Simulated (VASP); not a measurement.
A run of VASP 6.6.1 is set up as follows.

The input INCAR:

```
  PREC = Accurate
  ENCUT = 1130
  EDIFF = 1E-7
  ISMEAR = 0
  SIGMA = 0.1
  LREAL = False
  LASPH = True
  NELM = 120
  ALGO = Normal
  ISIF = 3
  LWAVE = False
  LCHARG = False
  GGA = PE
  IBRION = 2
  NSW = 90
  EDIFFG = -0.04
  GGA_COMPAT = False
  NELMIN = 4
```

Contents of KPOINTS:

```
regular mesh
0
Gamma
  3 3 4
```

Contents of POSCAR:

```
RbNa
1.0
    6.3250641529      0.0000000000      0.0000000000
   -3.1625320765      5.4776662370      0.0000000000
    0.0000000000      0.0000000000      5.1031767597
Rb Na
3 3
Direct
    0.5000000000      0.0000000000      0.0000000000
    0.5000000000      0.5000000000      0.0000000000
    0.0000000000      0.5000000000      0.0000000000
    0.0000000000      0.0000000000      0.0000000000
    0.3333333333      0.6666666667      0.5000000000
    0.6666666667      0.3333333333      0.5000000000
```

Potentials or basis: VASP PAW PBE potentials, release 64 (Rb_sv, Na_sv).

Run with:

```console
$ cat potpaw_PBE.64/Rb_sv/POTCAR potpaw_PBE.64/Na_sv/POTCAR > POTCAR
$ mpirun -np 1 vasp_std > vasp.out
```

Task: Predict the space group after relaxing (to 0.1 Å).

Result: P6/mmm (No. 191).

Task: Estimate the relaxed volume.

Result: 66.27 Å³/atom.

Task: Estimate the relaxed cell.

Result: a = 8.384 Å, b = 8.384 Å, c = 6.533 Å, α = 90.00°, β = 90.00°, γ = 120.00°.

Task: Predict the band gap on the k mesh.

Result: Zero (bands 27 and 28 overlap by 0.81 eV).

Final structure:
```
Rb Na
1.0
     8.38352    0.00000    0.00000
    -4.19176    7.26034    0.00000
     0.00000    0.00000    6.53288
Rb Na
3 3
Cartesian
  4.1918 0.0000 0.0000
  2.0959 3.6302 0.0000
  -2.0959 3.6302 0.0000
  0.0000 0.0000 0.0000
  0.0000 4.8402 3.2664
  4.1918 2.4201 3.2664
```

Caveat: the k points lie up to 0.29 Å⁻¹ apart in the final cell, too coarse for converged energies and pressures of a metal; the volume moved by over 15 % at a fixed basis, so the end points are rough.

Cost: the PBE cell relaxation behind this (6 atoms in its input) needed 16 min of wall time on one MPI rank of Intel Xeon Platinum 8559C (Emerald Rapids). The host was shared, so the time is rough.
